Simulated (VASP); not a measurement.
Input of a VASP 6.6.1 run:

Contents of INCAR:

```
SYSTEM = TiO2
ALGO     = Normal         ! electronic algorithm
EDIFF    = 1E-7           ! SCF threshold, eV
EDIFFG   = -0.005         ! ionic threshold
ENCUT    = 600            ! plane-wave cutoff, eV
GGA      = PE             ! functional
IBRION   = 2              ! ionic algorithm
ISIF     = 3              ! what is computed and relaxed
ISMEAR   = -1             ! smearing method
KPAR     = 4            
LASPH    = .True.         ! aspherical terms in the spheres
LCHARG   = .False.        ! write CHGCAR
LREAL    = .False.        ! projectors in reciprocal space
LWAVE    = .False.        ! write WAVECAR
NELM     = 60             ! most SCF steps
NSW      = 80             ! ionic steps
PREC     = Accurate       ! precision mode
SIGMA    = 0.02           ! smearing width, eV
```

Contents of KPOINTS:

```
k-points
0
Gamma
  6 6 4
  0 0 0
```

The input POSCAR:

```
TiO2
1.0
    5.5717843800      0.0000000000      0.0000000000
   -2.7858921900      4.8253068200      0.0000000000
    0.0000000000      0.0000000000      6.1571204700
Ti O
3 6
Direct
    0.5310885900      0.5310885900      0.0000000000
    0.0000000000      0.4689114100      0.6666666700
    0.4689114100      0.0000000000      0.3333333300
    0.2692231100      0.4133942900      0.7848909800
    0.5866057100      0.8558288200      0.1182243100
    0.1441711800      0.7307768900      0.4515576500
    0.4133942900      0.2692231100      0.2151090200
    0.7307768900      0.1441711800      0.5484423500
    0.8558288200      0.5866057100      0.8817756900
```

Potentials or basis: VASP PAW PBE potentials, release 64 (Ti_sv, O).

Command:

```console
$ cat potpaw_PBE.64/Ti_sv/POTCAR potpaw_PBE.64/O/POTCAR > POTCAR
$ mpirun -np 4 vasp_std > vasp.out
```

Question: Predict the relaxed cell.

Answer: a = 5.755 Å, b = 5.755 Å, c = 6.323 Å, α = 90.00°, β = 90.00°, γ = 120.00°.

Question: What does it give for the relaxed volume?

Answer: 20.15 Å³/atom.

Question: What does it give for the space group after relaxing (to 0.1 Å)?

Answer: P6_422 (No. 181).

Question: Estimate the band gap on the k mesh.

Answer: 3.33 eV (least direct gap 3.40 eV).

Forces on the atoms (eV/Å):
```
Ti   0.002  0.004  0.000
Ti   0.002 -0.004  0.000
Ti  -0.004  0.000  0.000
O   -0.002  0.001 -0.001
O    0.001 -0.002 -0.001
O    0.002  0.002 -0.001
O    0.002 -0.002  0.001
O    0.001  0.002  0.001
O   -0.002 -0.001  0.001
```

A k mesh can miss the band edges.

The PBE cell relaxation behind this (9 atoms in its input) took 24 min (wall time) on 4 MPI ranks of AMD EPYC 9R45 (Zen 5). The host was shared, so the time is rough.
